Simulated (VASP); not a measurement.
HgTe, 6 atoms in the cell. The typed cell holds 6 atoms: a = 4.655 Å, b = 4.655 Å, c = 10.423 Å, α = 90.00°, β = 90.00°, γ = 120.00°.  This cell differs from its parent crystal: atom 4 (Te) moved +0.075 Å along Cartesian [1 0 0].

| Item | Value |
| --- | --- |
| Program | VASP 6.6.1 |
| Task | single point |
| Functional | r2SCAN |
| Potentials or basis | VASP PAW PBE potentials, release 64 (Hg, Te) |
| Cutoff | 520 eV |
| k mesh | 6 × 6 × 4 |
| Occupations | gaussian, width 0.05 eV |
| Spin | no spin polarisation |
| Dipole correction | no |
| Further INCAR settings | ALGO = Normal; EDIFF = 1e-06; NBANDS = 36 |

Potentials or basis: VASP PAW PBE potentials, release 64 (Hg, Te).

Run with:

```console
$ cat potpaw_PBE.64/Hg/POTCAR potpaw_PBE.64/Te/POTCAR > POTCAR
$ cp INCAR.step1 INCAR
$ mpirun -np 1 vasp_std > vasp.out
$ cp INCAR.step2 INCAR
$ mpirun -np 1 vasp_std > vasp.out
```

Hardware: 1 thread of Oxide Virtual Turin-like Processor, on a shared host.

Question: How long does it take, and how much memory?

Answer: Wall time 49 min on 1 thread of Oxide Virtual Turin-like Processor, on a shared host, peak memory 0.61 GiB. Counts: k points 76.
